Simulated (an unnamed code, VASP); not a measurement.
## SrAlO4 in VASP and in the unnamed code

```
Sr Al O
1.0
    -2.65785    2.65785    5.66303
     2.65785   -2.65785    5.66303
     2.65785    2.65785   -5.66303
Sr Al O
2 2 8
Direct
  0.25000 0.75000 0.50000
  0.50000 0.50000 0.00000
  0.00000 0.00000 0.00000
  0.75000 0.25000 0.50000
  0.07291 0.68679 0.94148
  0.86857 0.92709 0.61388
  0.74531 0.13143 0.05852
  0.31321 0.25469 0.38612
  0.67709 0.56321 0.55852
  0.00469 0.11857 0.44148
  0.43679 0.99531 0.11388
  0.88143 0.32291 0.88612
```

Alike in both runs: functional PBE; k mesh 4 × 4 × 4; occupations gaussian, width 0.2 eV; no spin polarisation.

The unnamed code relaxed the structure, and its values are those at the end. VASP's run is a single point on that final structure, the one shown.

|  | VASP | unnamed code |
| --- | --- | --- |
| version | VASP 6.6.1 | unnamed code |
| potentials or method | VASP PAW PBE potentials, release 64 (Sr_sv, Al, O) | scalar-relativistic, plane waves, PAW |
| plane-wave cutoff (eV) | 600 | 420 |
| valence electrons in the cell | 74 | 74 |

The unnamed code gave:

- gap on the k mesh at the Fermi level (eV): none
- pressure (GPa): -0.2
- rms of the force components (eV/Å): 0.018

Problem. Estimate VASP's values.

Solution. gap on the k mesh at the Fermi level (eV): none; pressure (GPa): -0.2; rms of the force components (eV/Å): 0.020.

A gap of «none» marks a metal or a gap that the smearing closes. The functional is the same, so the differences come from potentials, cutoffs and numerics.

The k mesh is coarse, so the values compare programs but aren't converged.

How long it took:

- unnamed code: 117 s of wall time on 1 thread of an Intel Xeon Platinum 8259CL (Skylake/Cascade Lake), started by `dft run input.yaml --threads 1 --pin off --max-ram 2560MiB --backend cpu --events-out ev --progress --plain --runs-dir out`.

Each run was timed once on a shared host, so it is rough. The unnamed code's time covers its whole relaxation, of 11 steps. The unnamed code was a development build.
